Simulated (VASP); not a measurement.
# Be (Fd-3m) in VASP: notebook

The runs below take Be through single point, with PBEsol.

Everything below comes from runs of VASP 6.6.1. Logs are shortened: lines on timing, memory, paths and dates and some standing lists are left out, and cuts for length are marked.

## Step 1: The cell of the first run

The structure is cubic, space group Fd-3m (No. 227). Conventional cell: a = 4.874 Å, b = 4.874 Å, c = 4.874 Å, α = 90.00°, β = 90.00°, γ = 90.00°. Within 2.8 Å of Be (site symmetry -43m) lie 4 Be at 2.11 Å.

This isn't the form of Be at room conditions, which is hcp.

## Step 2: Single point, PBEsol

Input file INCAR:

```
SYSTEM = Be
PREC     = Accurate       ! precision mode
ENCUT    = 600            ! plane-wave cutoff, eV
EDIFF    = 1E-6           ! SCF threshold, eV
ISMEAR   = -1             ! smearing method
SIGMA    = 0.05           ! smearing width, eV
LREAL    = .False.        ! projectors in reciprocal space
LASPH    = .True.         ! aspherical terms in the spheres
NELM     = 120            ! most SCF steps
ALGO     = Normal         ! electronic algorithm
ISIF     = 2              ! what is computed and relaxed
LWAVE    = .False.        ! write WAVECAR
LCHARG   = .True.         ! write CHGCAR
GGA      = PS             ! functional
LELF     = .True.         ! ELF
LVHAR    = .True.       
NBANDS   = 9              ! bands
GGA_COMPAT= .False.
```

Input file KPOINTS:

```
Automatic mesh
0
Gamma
  16 16 16
  0 0 0
```

Input file POSCAR:

```
Be
1.0
    0.0000000000      2.4367882785      2.4367882785
    2.4367882785      0.0000000000      2.4367882785
    2.4367882785      2.4367882785      0.0000000000
Be
2
Direct
    0.0000000000      0.0000000000      0.0000000000
    0.2500000000      0.2500000000      0.2500000000
```

Potentials or basis: VASP PAW PBE potentials, release 64 (Be).

Command:

```
> cat potpaw_PBE.64/Be/POTCAR > POTCAR
> mpirun -np 1 vasp_std > vasp.out
```

OUTCAR:

```text
SYSTEM = Be
   PREC = Accurate
   ENCUT = 600
   EDIFF = 1E-6
   ISMEAR = -1
   LREAL = .False.
   LASPH = .True.
   NELM = 120
   ISIF = 2
   GGA = PS

 ion  position               nearest neighbor table
   1  0.000  0.000  0.000-   2 2.11   2 2.11   2 2.11   2 2.11
   2  0.250  0.250  0.250-   1 2.11   1 2.11   1 2.11   1 2.11

  LATTYP: Found a face centered cubic cell.
 ALAT       =     4.8735765570

  Lattice vectors:

 A1 = (   0.0000000000,   2.4367882785,   2.4367882785)
 A2 = (   2.4367882785,   0.0000000000,   2.4367882785)
 A3 = (   2.4367882785,   2.4367882785,   0.0000000000)

Analysis of symmetry for initial positions (statically):
=====================================================================
 Subroutine PRICEL returns:
 Original cell was already a primitive cell.

 Routine SETGRP: Setting up the symmetry group for a
 face centered cubic supercell.

 Subroutine GETGRP returns: Found 48 space group operations
 (whereof 24 operations were pure point group operations)
 out of a pool of 48 trial point group operations.

The static configuration has the point symmetry T_d .
 The point group associated with its full space group is O_h .

Analysis of symmetry for dynamics (positions and initial velocities):
=====================================================================
 Subroutine PRICEL returns:
 Original cell was already a primitive cell.

 Routine SETGRP: Setting up the symmetry group for a
 face centered cubic supercell.

 Subroutine GETGRP returns: Found 48 space group operations
 (whereof 24 operations were pure point group operations)
 out of a pool of 48 trial point group operations.

The dynamic configuration has the point symmetry T_d .
 The point group associated with its full space group is O_h .

 Subroutine INISYM returns: Found 48 space group operations
 (whereof 24 operations are pure point group operations),
 and found     1 'primitive' translations

----------------------------------------------------------------------------------------

                                     Primitive cell

  volume of cell :      28.9390

  direct lattice vectors                    reciprocal lattice vectors
     0.000000000  2.436788278  2.436788278    -0.205188118  0.205188118  0.205188118
     2.436788278  0.000000000  2.436788278     0.205188118 -0.205188118  0.205188118
     2.436788278  2.436788278  0.000000000     0.205188118  0.205188118 -0.205188118

  length of vectors
     3.446139032  3.446139032  3.446139032     0.355396245  0.355396245  0.355396245

  position of ions in fractional coordinates (direct lattice)
     0.000000000  0.000000000  0.000000000
     0.250000000  0.250000000  0.250000000

  ion indices of the primitive-cell ions
   primitive index   ion index
                 1           1
                 2           2

----------------------------------------------------------------------------------------

 KPOINTS: Automatic mesh

Automatic generation of k-mesh.
 Grid dimensions read from file:
 generate k-points for:   16   16   16

 Generating k-lattice:

  Cartesian coordinates                     Fractional coordinates (reciprocal lattice)
    -0.012824257  0.012824257  0.012824257     0.062500000  0.000000000  0.000000000
     0.012824257 -0.012824257  0.012824257     0.000000000  0.062500000  0.000000000
     0.012824257  0.012824257 -0.012824257     0.000000000  0.000000000  0.062500000

  Length of vectors
     0.022212265  0.022212265  0.022212265

  Shift w.r.t. Gamma in fractional coordinates (k-lattice)
     0.000000000  0.000000000  0.000000000

 Subroutine IBZKPT returns following result:
 ===========================================

 Found    145 irreducible k-points:

 Following reciprocal coordinates:
            Coordinates               Weight
  0.000000  0.000000  0.000000      1.000000
  0.062500  0.000000  0.000000      8.000000
  0.125000  0.000000  0.000000      8.000000
  0.187500  0.000000  0.000000      8.000000
  0.250000  0.000000  0.000000      8.000000
  0.312500  0.000000  0.000000      8.000000
[... 16 lines left out ...]
 -0.125000  0.062500  0.000000     24.000000
 -0.062500  0.062500  0.000000     12.000000
 [... further k-points ...]
   k-points           NKPTS =    145   k-points in BZ     NKDIM =    145   number of bands    NBANDS=      9
   number of dos      NEDOS =    301   number of ions     NIONS =      2
   total plane-waves  NPLWV =  21952
   dimension x,y,z NGX =    28 NGY =   28 NGZ =   28
   dimension x,y,z NGXF=    56 NGYF=   56 NGZF=   56
   ions per type =               2
   NGX,Y,Z   is equivalent  to a cutoff of  13.51, 13.51, 13.51 a.u.
   NGXF,Y,Z  is equivalent  to a cutoff of  27.02, 27.02, 27.02 a.u.
 SYSTEM =  Be
   PREC   = accura    normal or accurate (medium, high low for compatibility)
   ISTART =      0    job   : 0-new  1-cont  2-samecut
   ICHARG =      2    charge: 1-file 2-atom 10-const
   ISPIN  =      1    spin polarized calculation?
   LNONCOLLINEAR =      F non collinear calculations
   LSORBIT =      F    spin-orbit coupling
   LASPH  =      T    aspherical Exc in radial PAW
   ENCUT  =  600.0 eV  44.10 Ry    6.64 a.u.   6.88  6.88  6.88*2*pi/ulx,y,z
   NELM   =    120;   NELMIN=  2; NELMDL= -5     # of ELM steps
   EDIFF  = 0.1E-05   stopping-criterion for ELM
   LREAL  =      F    real-space projection
   EDIFFG = 0.1E-04   stopping-criterion for IOM
   NSW    =      0    number of steps for IOM
   IBRION =     -1    ionic relax: 0-MD 1-quasi-New 2-CG
   NFREE  =      0    steps in history (QN), initial steepest desc. (CG)
   ISIF   =      2    stress and relaxation
   ISYM   =      2    0-nonsym 1-usesym 2-fastsym
   POTIM  = 0.5000    time-step for ionic-motion
   TEBEG  =    0.0;   TEEND  =   0.0 temperature during run
   PSTRESS=    0.0 pullay stress
   NELECT =       4.0000    total number of electrons
   NUPDOWN=      -1.0000    fix difference up-down
   EMIN   =  10.00;   EMAX   =-10.00  energy-range for DOS
   EFERMI =   0.00;   METHOD = LEGACY
   ISMEAR =    -1;   SIGMA  =   0.05  broadening in eV -4-tet -1-fermi 0-gaus
   EFERMI_NEDOS =   21; number of points for ismear=-14 and -15
   IALGO  =     38    algorithm
   IMIX   =      4    mixing-type and parameters
     AMIX     =   0.40;   BMIX     =  1.00
     AMIX_MAG =   1.60;   BMIX_MAG =  1.00
  volume/ion in A,a.u.               =      14.47        97.64
  Fermi-wavevector in a.u.,A,eV,Ry     =   0.846448  1.599555  9.748227  0.716474
  Thomas-Fermi vector in A             =   1.961797
   LORBIT       =      0    0 simple, 1 ext, 2 COOP (PROOUT), +10 PAW based schemes
   GGA     = PS    functional components
   LHFCALC =     F    Hartree Fock is set to
   AEXX    =    0.0000 exact exchange contribution
   IVDW    =     0    specifies the selected vdW correction
   LEPSILON=     F    determine dielectric tensor
   LRPA    =     F    only Hartree local field effects (RPA)
 non-spin polarized calculation
  energy-cutoff  :      600.00
  volume of cell :       28.94
 maximum number of plane-waves:       982
   NGX = 13   NGY = 13   NGZ = 13

 number of electron       4.0000000 magnetization

 Free energy of the ion-electron system (eV)
  ---------------------------------------------------
  ext. energy  EPLUGINS =         0.00000000
  ---------------------------------------------------
  free energy    TOTEN  =        -4.62172425 eV

  energy without entropy =       -4.61256559  energy(sigma->0) =       -4.61714492

 E-fermi :   1.8620     XC(G=0):  -8.6339

 val. band max:        1.8525356351   @ k =  -0.2500   0.3125   0.1250
 cond. band min:       1.8685865521   @ k =  -0.3750   0.5000   0.1250
 fundamental gap:      0.0160509170
 Fermi energy:         1.8619915930

 k-point     1 :       0.0000    0.0000    0.0000
  band No.  band energies     occupation
      1      -5.5020      2.00000
      2       6.6948      0.00000
      3       6.6948      0.00000
      4       6.6948      0.00000
      5       9.2138      0.00000
      6       9.2138      0.00000
      7       9.2138      0.00000
      8      16.0438      0.00000
      9      16.3040      0.00000

 k-point     2 :       0.0625    0.0000    0.0000
  band No.  band energies     occupation
      1      -5.4427      2.00000
      2       6.1745      0.00000
      3       6.5519      0.00000
      4       6.5519      0.00000
      5       9.3990      0.00000
      6       9.3990      0.00000
      7       9.6019      0.00000
      8      15.8697      0.00000
      9      16.4273      0.00000

 k-point     3 :       0.1250    0.0000    0.0000
  band No.  band energies     occupation
      1      -5.2647      2.00000
      2       5.0995      0.00000
      3       6.2281      0.00000
      4       6.2281      0.00000
      5       9.8217      0.00000
      6       9.8217      0.00000
      7      10.2949      0.00000
      8      15.4690      0.00000
      9      16.6461      0.00000

 k-point     4 :       0.1875    0.0000    0.0000
  band No.  band energies     occupation
      1      -4.9686      2.00000
      2       3.8741      0.00000
      3       5.8674      0.00000
      4       5.8674      0.00000
      5      10.2542      0.00000
      6      10.2542      0.00000
      7      10.9330      0.00000
      8      15.0112      0.00000
      9      16.1840      0.00000
[... 205 lines left out ...]
 k-point    22 :      -0.1875    0.0625    0.0000
  band No.  band energies     occupation
      1      -4.7911      2.00000
      2       3.4823      0.00000
      3       5.1149      0.00000
      4       6.0446      0.00000
      5      10.0912      0.00000
      6      10.8030      0.00000
      7      11.2350      0.00000
      8      14.4986      0.00000
      9      15.3980      0.00000

 k-point    23 :      -0.1250    0.0625    0.0000
  band No.  band energies     occupation
      1      -5.1264      2.00000
      2       4.7007      0.00000
      3       5.4498      0.00000
      4       6.3832      0.00000
      5       9.6982      0.00000
      6      10.4164      0.00000
      7      10.6943      0.00000
      8      14.9019      0.00000
      9      15.7163      0.00000

 k-point    24 :      -0.0625    0.0625    0.0000
  band No.  band energies     occupation
      1      -5.3438      2.00000
      2       5.7636      0.00000
      3       5.8772      0.00000
      4       6.5986      0.00000
      5       9.3917      0.00000
      6       9.8903      0.00000
      7      10.0716      0.00000
      8      15.4643      0.00000
      9      16.4618      0.00000

 [... further k-points ...]

------------------------ aborting loop because EDIFF is reached ----------------------------------------

  FORCE on cell =-STRESS in cart. coord.  units (eV):
  Direction    XX          YY          ZZ          XY          YZ          ZX
  --------------------------------------------------------------------------------------
  -------------------------------------------------------------------------------------
  Total        0.0228766      0.0228766      0.0228766     -0.0000000      0.0000000      0.0000000
  in kB        1.2665412      1.2665412      1.2665412     -0.0000000      0.0000000      0.0000000
  external PRESSURE =       1.2665412 kB  Pullay stress =       0.0000000 kB

 VOLUME and BASIS-vectors are now :
 -----------------------------------------------------------------------------
  energy-cutoff  :      600.00
  volume of cell :       28.94
      direct lattice vectors                 reciprocal lattice vectors
     0.000000000  2.436788278  2.436788278    -0.205188118  0.205188118  0.205188118
     2.436788278  0.000000000  2.436788278     0.205188118 -0.205188118  0.205188118
     2.436788278  2.436788278  0.000000000     0.205188118  0.205188118 -0.205188118

 POSITION                                       TOTAL-FORCE (eV/Angst)
 -----------------------------------------------------------------------------------
      0.00000      0.00000      0.00000         0.000000      0.000000     -0.000000
      1.21839      1.21839      1.21839        -0.000000     -0.000000      0.000000
 -----------------------------------------------------------------------------------
    total drift:                                0.000000      0.000000     -0.000000

  FREE ENERGIE OF THE ION-ELECTRON SYSTEM (eV)
  ---------------------------------------------------
  free  energy   TOTEN  =        -4.6217242510 eV

  energy  without entropy=       -4.6125655939  energy(sigma->0) =       -4.61714492
```

Wall time 23 s (1 thread of Intel Xeon 8481C, shared host); peak memory 0.17 GiB.

Results:

* Free energy: -4.6217 eV
* Pressure: 0.1 GPa
* Band gap on the k mesh: zero (bands 2 and 3 overlap by 6.35 eV)

Levels at points of the mesh, in eV from the Fermi level:
```csv
k point,band 1,band 2,band 3,band 4,band 5,band 6,band 7
"(0.00, 0.00, 0.00)",-7.36,4.83,4.83,4.83,7.35,7.35,7.35
"(0.50, 0.00, 0.00)",-3.67,-3.57,3.07,3.07,8.50,8.50,10.51
"(0.50, 0.50, 0.00)",-2.42,-2.42,0.73,0.73,6.21,6.21,15.40
```

Caveat: the PAW data sets were made with another functional, which shifts forces and pressure a little.

## Step 3: Single point, PBEsol

This run uses another cell than the first one, of 14.69 Å³/atom.

Input file INCAR:

```
SYSTEM = Be
PREC     = Accurate       ! precision mode
ENCUT    = 600            ! plane-wave cutoff, eV
EDIFF    = 1E-6           ! SCF threshold, eV
ISMEAR   = -1             ! smearing method
SIGMA    = 0.05           ! smearing width, eV
LREAL    = .FALSE.        ! projectors in reciprocal space
LASPH    = .TRUE.         ! aspherical terms in the spheres
NELM     = 120            ! most SCF steps
ALGO     = Normal         ! electronic algorithm
ISIF     = 2              ! what is computed and relaxed
LWAVE    = .FALSE.        ! write WAVECAR
LCHARG   = .TRUE.         ! write CHGCAR
GGA      = PS             ! functional
LELF     = .TRUE.         ! ELF
LVHAR    = .TRUE.       
NBANDS   = 9              ! bands
GGA_COMPAT= .FALSE.
```

Input file KPOINTS:

```
regular mesh
0
G
  16 16 16
  0 0 0
```

Input file POSCAR:

```
Be
1.0
    0.0000000000      2.4489118029      2.4489118029
    2.4489118029      0.0000000000      2.4489118029
    2.4489118029      2.4489118029      0.0000000000
Be
2
Direct
    0.0000000000      0.0000000000      0.0000000000
    0.2500000000      0.2500000000      0.2500000000
```

Potentials or basis: VASP PAW PBE potentials, release 64 (Be).

Command:

```
> cat potpaw_PBE.64/Be/POTCAR > POTCAR
> mpirun -np 1 vasp_std > vasp.out
```

Run time: 19 s. Hardware: 1 thread of Intel Xeon 8481C, shared host; peak memory 0.17 GiB.

It converged, with:

- Free energy: -4.6212 eV
- Pressure: -0.5 GPa
- Band gap on the k mesh: zero (bands 2 and 3 overlap by 6.27 eV)

Levels at points of the mesh, in eV from the Fermi level:
| k point | band 1 | band 2 | band 3 | band 4 | band 5 | band 6 | band 7 |
| --- | --- | --- | --- | --- | --- | --- | --- |
| (0.00, 0.00, 0.00) | -7.30 | 4.78 | 4.78 | 4.78 | 7.29 | 7.29 | 7.29 |
| (0.50, 0.00, 0.00) | -3.66 | -3.53 | 3.04 | 3.04 | 8.43 | 8.43 | 10.36 |
| (0.50, 0.50, 0.00) | -2.40 | -2.40 | 0.73 | 0.73 | 6.15 | 6.15 | 15.22 |

Caveat: the PAW data sets were made with another functional, which shifts forces and pressure a little.

The gap in the log of VASP goes by the Fermi energy; the results here count the filled bands.